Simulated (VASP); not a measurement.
Wanted: the native input for a VASP 6.6.1 run.

- Task: single point
- Functional: PBEsol
- Dispersion: D4
- Potentials or basis: VASP PAW PBE potentials, release 64 (Ir)
- Cutoff: 500 eV
- k mesh: 2 × 10 × 3
- Occupations: methfessel-paxton, width 0.3 eV
- Spin: no spin polarisation
- Dipole correction: no
- Further INCAR settings: ALGO = Normal; EDIFF = 1e-06; NBANDS = 16

The structure of Ir lies in POSCAR:

```
Ir
1.0
   12.2384552500      0.0000000000      0.0000000000
    0.0000000000      2.2334312600      0.0000000000
    0.0000000000      0.0000000000      7.1930008000
Ir
2
Direct
    0.2500000000      0.0000000000      0.1639884000
    0.7500000000      0.0000000000      0.8360116000
```

One way to write it, as run:

INCAR

```
SYSTEM = Ir
  PREC = Accurate
  ENCUT = 500
  EDIFF = 1E-6
  ISMEAR = 1
  SIGMA = 0.3
  LREAL = .FALSE.
  LASPH = .TRUE.
  NELM = 120
  ALGO = Normal
  ISIF = 2
  LWAVE = .FALSE.
  LCHARG = .TRUE.
  GGA = PS
  IVDW = 13
  LELF = .TRUE.
  LVHAR = .TRUE.
  NBANDS = 16
  GGA_COMPAT = .FALSE.
```

KPOINTS

```
Automatic mesh
0
G
  2 10 3
  0 0 0
```

Potentials or basis: VASP PAW PBE potentials, release 64 (Ir).

Launch:

```sh
$ cat potpaw_PBE.64/Ir/POTCAR > POTCAR
$ mpirun -np 1 vasp_std > vasp.out
```

It gave:

The pressure is 0.7 GPa, the largest force is 0.004 eV/Å and the band gap on the k mesh is zero (bands 9 and 10 overlap by 3.44 eV). The dispersion energy per atom is -0.067 eV.

Caveat: the PAW data sets were made with another functional, which shifts forces and pressure a little; spin-orbit coupling is left out, which moves the levels of the heavy elements.

Wall time 45 s on 1 thread of Intel Xeon 8481C, on a shared host, peak memory 0.28 GiB.
